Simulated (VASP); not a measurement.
# Ru in VASP: single point with PBE

Aim: the single point of Ru with PBE.

Everything below comes from runs of VASP 6.6.1. Logs are shortened: lines on timing, memory, paths and dates and some standing lists are left out, and cuts for length are marked.

### 1 The cell of the first run

The cell holds a slab with vacuum, 11 atoms: a = 2.679 Å, b = 2.679 Å, c = 38.810 Å, α = 90.00°, β = 90.00°, γ = 60.00°.

### 2 Single point, PBE

INCAR

```
  ALGO = Normal
  DIPOL = 0.5 0.5 0.500
  EDIFF = 1E-7
  ENCUT = 520
  GGA = PE
  IDIPOL = 3
  ISIF = 2
  ISMEAR = 0
  LASPH = T
  LCHARG = F
  LDIPOL = T
  LREAL = F
  LWAVE = F
  NBANDS = 88
  NELM = 100
  PREC = Accurate
  SIGMA = 0.1
```

KPOINTS

```
k-points
0
Gamma
  16 16 1
```

POSCAR

```
Ru
1.0
    2.6789400000      0.0000000000      0.0000000000
    1.3394700000      2.3200300952      0.0000000000
    0.0000000000      0.0000000000     38.8100000000
Ru
11
Direct
    0.0000000000      0.0000000000      0.2231553557
    0.3333333333      0.3333333333      0.2769427139
    0.0000000000      0.0000000000      0.3325874614
    0.3333333333      0.3333333333      0.3886016034
    0.0000000000      0.0000000000      0.4443425662
    0.3333333333      0.3333333333      0.4999999996
    0.0000000000      0.0000000000      0.5556574332
    0.3333333333      0.3333333333      0.6113983954
    0.0000000000      0.0000000000      0.6674125382
    0.3333333333      0.3333333333      0.7230572869
    0.0000000000      0.0000000000      0.7768446460
```

Potentials or basis: VASP PAW PBE potentials, release 64 (Ru_pv).

On the command line:

```sh
cat potpaw_PBE.64/Ru_pv/POTCAR > POTCAR
mpirun -np 1 vasp_std > vasp.out
```

OUTCAR:

```text
EDIFF = 1E-7
   ENCUT = 520
   GGA = PE
   ISIF = 2
   ISMEAR = 0
   LASPH = T
   LREAL = F
   NELM = 100
   PREC = Accurate

 ion  position               nearest neighbor table
   1  0.000  0.000  0.223-   2 2.60   2 2.60   2 2.60
   2  0.333  0.333  0.277-   1 2.60   1 2.60   1 2.60   3 2.66   3 2.66   3 2.66
   3  0.000  0.000  0.333-   2 2.66   2 2.66   2 2.66   4 2.67   4 2.67   4 2.67
   4  0.333  0.333  0.389-   5 2.66   5 2.66   5 2.66   3 2.67   3 2.67   3 2.67
   5  0.000  0.000  0.444-   6 2.66   6 2.66   6 2.66   4 2.66   4 2.66   4 2.66
   6  0.333  0.333  0.500-   5 2.66   5 2.66   5 2.66   7 2.66   7 2.66   7 2.66
   7  0.000  0.000  0.556-   6 2.66   6 2.66   6 2.66   8 2.66   8 2.66   8 2.66
   8  0.333  0.333  0.611-   7 2.66   7 2.66   7 2.66   9 2.67   9 2.67   9 2.67
   9  0.000  0.000  0.667-  10 2.66  10 2.66  10 2.66   8 2.67   8 2.67   8 2.67
  10  0.333  0.333  0.723-  11 2.60  11 2.60  11 2.60   9 2.66   9 2.66   9 2.66
  11  0.000  0.000  0.777-  10 2.60  10 2.60  10 2.60

  LATTYP: Found a hexagonal cell.
 ALAT       =     2.6789400000
 C/A-ratio  =    14.4870732455

  Lattice vectors:

 A1 = (  -1.3394700000,  -2.3200300952,   0.0000000000)
 A2 = (   2.6789400000,   0.0000000000,   0.0000000000)
 A3 = (   0.0000000000,   0.0000000000,  38.8100000000)

Analysis of symmetry for initial positions (statically):
=====================================================================
 Subroutine PRICEL returns:
 Original cell was already a primitive cell.

 Routine SETGRP: Setting up the symmetry group for a
 hexagonal supercell.

 Subroutine GETGRP returns: Found 12 space group operations
 (whereof 12 operations were pure point group operations)
 out of a pool of 24 trial point group operations.

The static configuration has the point symmetry D_3h.

Analysis of symmetry for dynamics (positions and initial velocities):
=====================================================================
 Subroutine PRICEL returns:
 Original cell was already a primitive cell.

 Routine SETGRP: Setting up the symmetry group for a
 hexagonal supercell.

 Subroutine GETGRP returns: Found 12 space group operations
 (whereof 12 operations were pure point group operations)
 out of a pool of 24 trial point group operations.

The dynamic configuration has the point symmetry D_3h.

 Subroutine INISYM returns: Found 12 space group operations
 (whereof 12 operations are pure point group operations),
 and found     1 'primitive' translations

----------------------------------------------------------------------------------------

                                     Primitive cell

  volume of cell :     241.2127

  direct lattice vectors                    reciprocal lattice vectors
     2.678940000  0.000000000  0.000000000     0.373281970 -0.215514446  0.000000000
     1.339470000  2.320030095  0.000000000     0.000000000  0.431028891  0.000000000
     0.000000000  0.000000000 38.810000000     0.000000000  0.000000000  0.025766555

  length of vectors
     2.678940000  2.678940000 38.810000000     0.431028891  0.431028891  0.025766555

  position of ions in fractional coordinates (direct lattice)
     0.000000000  0.000000000  0.223155356
     0.333333333  0.333333333  0.276942714
     0.000000000  0.000000000  0.332587461
     0.333333333  0.333333333  0.388601603
     0.000000000  0.000000000  0.444342566
     0.333333333  0.333333333  0.500000000
     0.000000000  0.000000000  0.555657433
     0.333333333  0.333333333  0.611398395
     0.000000000  0.000000000  0.667412538
     0.333333333  0.333333333  0.723057287
     0.000000000  0.000000000  0.776844646

  ion indices of the primitive-cell ions
   primitive index   ion index
                 1           1
                 2           2
                 3           3
                 4           4
                 5           5
                 6           6
                 7           7
                 8           8
                 9           9
                10          10
                11          11

----------------------------------------------------------------------------------------

 KPOINTS: k-points

Automatic generation of k-mesh.
 Grid dimensions read from file:
 generate k-points for:   16   16    1

 Generating k-lattice:

  Cartesian coordinates                     Fractional coordinates (reciprocal lattice)
     0.023330123 -0.013469653  0.000000000     0.062500000  0.000000000  0.000000000
     0.000000000  0.026939306  0.000000000     0.000000000  0.062500000  0.000000000
     0.000000000  0.000000000  0.025766555     0.000000000  0.000000000  1.000000000

  Length of vectors
     0.026939306  0.026939306  0.025766555

  Shift w.r.t. Gamma in fractional coordinates (k-lattice)
     0.000000000  0.000000000  0.000000000

 Subroutine IBZKPT returns following result:
 ===========================================

 Found     30 irreducible k-points:

 Following reciprocal coordinates:
            Coordinates               Weight
  0.000000  0.000000  0.000000      1.000000
  0.062500  0.000000  0.000000      6.000000
  0.125000  0.000000  0.000000      6.000000
  0.187500  0.000000  0.000000      6.000000
  0.250000  0.000000  0.000000      6.000000
  0.312500  0.000000  0.000000      6.000000
[... 16 lines left out ...]
  0.375000  0.187500  0.000000      6.000000
  0.437500  0.187500  0.000000     12.000000
 [... further k-points ...]
   k-points           NKPTS =     30   k-points in BZ     NKDIM =     30   number of bands    NBANDS=     88
   number of dos      NEDOS =    301   number of ions     NIONS =     11
   total plane-waves  NPLWV = 117600
   dimension x,y,z NGX =    20 NGY =   20 NGZ =  294
   dimension x,y,z NGXF=    40 NGYF=   40 NGZF=  588
   ions per type =              11
   NGX,Y,Z   is equivalent  to a cutoff of  12.41, 12.41, 12.59 a.u.
   NGXF,Y,Z  is equivalent  to a cutoff of  24.82, 24.82, 25.19 a.u.
 SYSTEM =  unknown system
   PREC   = accura    normal or accurate (medium, high low for compatibility)
   ISTART =      0    job   : 0-new  1-cont  2-samecut
   ICHARG =      2    charge: 1-file 2-atom 10-const
   ISPIN  =      1    spin polarized calculation?
   LNONCOLLINEAR =      F non collinear calculations
   LSORBIT =      F    spin-orbit coupling
   LASPH  =      T    aspherical Exc in radial PAW
   ENCUT  =  520.0 eV  38.22 Ry    6.18 a.u.   4.98  4.98 72.16*2*pi/ulx,y,z
   NELM   =    100;   NELMIN=  2; NELMDL= -5     # of ELM steps
   EDIFF  = 0.1E-06   stopping-criterion for ELM
   LREAL  =      F    real-space projection
   EDIFFG = 0.1E-05   stopping-criterion for IOM
   NSW    =      0    number of steps for IOM
   IBRION =     -1    ionic relax: 0-MD 1-quasi-New 2-CG
   NFREE  =      0    steps in history (QN), initial steepest desc. (CG)
   ISIF   =      2    stress and relaxation
   ISYM   =      2    0-nonsym 1-usesym 2-fastsym
   POTIM  = 0.5000    time-step for ionic-motion
   TEBEG  =    0.0;   TEEND  =   0.0 temperature during run
   PSTRESS=    0.0 pullay stress
   NELECT =     154.0000    total number of electrons
   NUPDOWN=      -1.0000    fix difference up-down
   EMIN   =  10.00;   EMAX   =-10.00  energy-range for DOS
   EFERMI =   0.00;   METHOD = LEGACY
   ISMEAR =     0;   SIGMA  =   0.10  broadening in eV -4-tet -1-fermi 0-gaus
   EFERMI_NEDOS =   21; number of points for ismear=-14 and -15
   IALGO  =     38    algorithm
   IMIX   =      4    mixing-type and parameters
     AMIX     =   0.40;   BMIX     =  1.00
     AMIX_MAG =   1.60;   BMIX_MAG =  1.00
  volume/ion in A,a.u.               =      21.93       147.98
  Fermi-wavevector in a.u.,A,eV,Ry     =   1.409662  2.663875 27.036775  1.987147
  Thomas-Fermi vector in A             =   2.531695
   LORBIT       =      0    0 simple, 1 ext, 2 COOP (PROOUT), +10 PAW based schemes
   GGA     = PE    functional components
   LHFCALC =     F    Hartree Fock is set to
   AEXX    =    0.0000 exact exchange contribution
   IVDW    =     0    specifies the selected vdW correction
   LEPSILON=     F    determine dielectric tensor
   LRPA    =     F    only Hartree local field effects (RPA)
 non-spin polarized calculation
 Gauss-broadening in eV      SIGMA  =   0.10
  energy-cutoff  :      520.00
  volume of cell :      241.21
 maximum number of plane-waves:      6593
   NGX =  9   NGY =  9   NGZ =145

 dipolmoment           0.000000      0.000000     -0.000000 electrons x Angstroem

 number of electron     153.9999998 magnetization

 dipolmoment           0.000000      0.000000      0.000000 electrons x Angstroem

 Free energy of the ion-electron system (eV)
  ---------------------------------------------------
  ext. energy  EPLUGINS =         0.00000000
  ---------------------------------------------------
  free energy    TOTEN  =       -99.41668886 eV

  energy without entropy =      -99.37217931  energy(sigma->0) =      -99.39443408

 E-fermi :   6.1032     XC(G=0):  -9.1796

 val. band max:        6.0903695762   @ k =   0.2500   0.0000   0.0000
 cond. band min:       6.1084157876   @ k =   0.1250   0.0000   0.0000
 fundamental gap:      0.0180462114
 Fermi energy:         6.1032240674

 k-point     1 :       0.0000    0.0000    0.0000
  band No.  band energies     occupation
      1     -37.5966      2.00000
      2     -37.5684      2.00000
      3     -37.4919      2.00000
      4     -37.3375      2.00000
      5     -37.1659      2.00000
      6     -36.9899      2.00000
[... 80 lines left out ...]
     87       6.6519      0.00000
     88       6.6519      0.00000

 k-point     2 :       0.0625    0.0000    0.0000
  band No.  band energies     occupation
      1     -37.5837      2.00000
      2     -37.5570      2.00000
      3     -37.4826      2.00000
      4     -37.3321      2.00000
      5     -37.1659      2.00000
      6     -36.9968      2.00000
[... 2000 lines left out ...]
      5     -37.3588      2.00000
      6     -37.3335      2.00000
[... 80 lines left out ...]
     87       7.8498      0.00000
     88       7.8542      0.00000

 [... further k-points ...]

------------------------ aborting loop because EDIFF is reached ----------------------------------------

 vacuum level on the upper side and lower side of the slab       (xc-potential included)        -0.009        -0.009

  FORCE on cell =-STRESS in cart. coord.  units (eV):
  Direction    XX          YY          ZZ          XY          YZ          ZX
  --------------------------------------------------------------------------------------
  -------------------------------------------------------------------------------------
  Total        7.8532343      7.8532343      0.1038316      0.0000000      0.0000000      0.0000000
  in kB       52.1625593     52.1625593      0.6896675      0.0000000      0.0000000      0.0000000
  external PRESSURE =      35.0049287 kB  Pullay stress =       0.0000000 kB

 VOLUME and BASIS-vectors are now :
 -----------------------------------------------------------------------------
  energy-cutoff  :      520.00
  volume of cell :      241.21
      direct lattice vectors                 reciprocal lattice vectors
     2.678940000  0.000000000  0.000000000     0.373281970 -0.215514446  0.000000000
     1.339470000  2.320030095  0.000000000     0.000000000  0.431028891  0.000000000
     0.000000000  0.000000000 38.810000000     0.000000000  0.000000000  0.025766555

 POSITION                                       TOTAL-FORCE (eV/Angst)
 -----------------------------------------------------------------------------------
      0.00000      0.00000      8.66066        -0.000000      0.000000     -0.010667
      1.33947      0.77334     10.74815        -0.000000     -0.000000      0.005096
      0.00000      0.00000     12.90772        -0.000000      0.000000      0.003042
      1.33947      0.77334     15.08163        -0.000000      0.000000     -0.001091
      0.00000      0.00000     17.24493         0.000000      0.000000     -0.001036
      1.33947      0.77334     19.40500         0.000000      0.000000      0.000000
      0.00000      0.00000     21.56506         0.000000      0.000000      0.001036
      1.33947      0.77334     23.72837         0.000000      0.000000      0.001091
      0.00000      0.00000     25.90228        -0.000000     -0.000000     -0.003042
      1.33947      0.77334     28.06185        -0.000000     -0.000000     -0.005096
      0.00000      0.00000     30.14934        -0.000000      0.000000      0.010667
 -----------------------------------------------------------------------------------
    total drift:                                0.000001      0.000001      0.000012

  FREE ENERGIE OF THE ION-ELECTRON SYSTEM (eV)
  ---------------------------------------------------
  free  energy   TOTEN  =       -99.4166888584 eV

  energy  without entropy=      -99.3721793097  energy(sigma->0) =      -99.39443408

 vacuum level on the upper side and lower side of the slab        11.109        11.109
```

Wall time 34 min (1 thread of Intel Xeon Platinum 8488C (Sapphire Rapids), shared host); peak memory 0.63 GiB.

What came out:

```
Free energy            : -99.4167 eV
Largest force          : 0.011 eV/Å
Band gap on the k mesh : zero (bands 77 and 78 overlap by 2.72 eV)
```

Forces in eV/Å, atoms in the order of the input:
```
Ru   0.000  0.000 -0.011
Ru   0.000  0.000  0.005
Ru   0.000  0.000  0.003
Ru   0.000  0.000 -0.001
Ru   0.000  0.000 -0.001
Ru   0.000  0.000  0.000
Ru   0.000  0.000  0.001
Ru   0.000  0.000  0.001
Ru   0.000  0.000 -0.003
Ru   0.000  0.000 -0.005
Ru   0.000  0.000  0.011
```

Levels at points of the mesh, in eV from the Fermi level:
```csv
k point,band 73,band 74,band 75,band 76,band 77,band 78,band 79,band 80
"(0.00, 0.00, 0.00)",-2.02,-1.50,-1.19,-1.19,-0.95,-0.95,-0.65,-0.63
"(0.50, 0.00, 0.00)",0.95,1.35,1.37,1.37,1.52,1.52,1.63,1.67
```
